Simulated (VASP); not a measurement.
Crystal: CsBr.

```
Cs Br
1.0
     0.00000    3.65696    3.65696
     3.65696    0.00000    3.65696
     3.65696    3.65696    0.00000
Cs Br
1 1
Direct
  0.00000 0.00000 0.00000
  0.50000 0.50000 0.50000
```

Base run:

```yaml
Program: VASP 6.6.1
Functional: r2SCAN
Potentials_or_basis: VASP PAW PBE potentials, release 64 (Cs_sv, Br)
Cutoff: 550 eV
k_mesh: 6 × 6 × 6
Occupations: gaussian, width 0.01 eV
Spin: no spin polarisation
```

Its results: band gap on the k mesh 4.89 eV; pressure 0.0 GPa.

Problem. The run is repeated on the same cell with these changes: functional from r2SCAN to PBE; cutoff from 550 eV to 500 eV; occupations from gaussian, width 0.01 eV to fermi-dirac, width 0.02 eV. What comes out?

Solution. Band gap on the k mesh 4.34 eV; pressure 0.4 GPa.

Caveats: the structure was generated, so it needn't be the stable form of CsBr; spin-orbit coupling is left out, which moves the levels of the heavy elements; the PAW data sets were made with another functional, which shifts forces and pressure a little (at least some runs).

Wall times with 2 atoms in the input: PBE single point, 45 s; r2SCAN single point, 3.5 min. They ran on one MPI rank of Intel Xeon 8259CL. Launch command: `mpirun -np 1 vasp_std > vasp.out`. This isn't a like-for-like benchmark. The hosts were shared, so the times are rough.
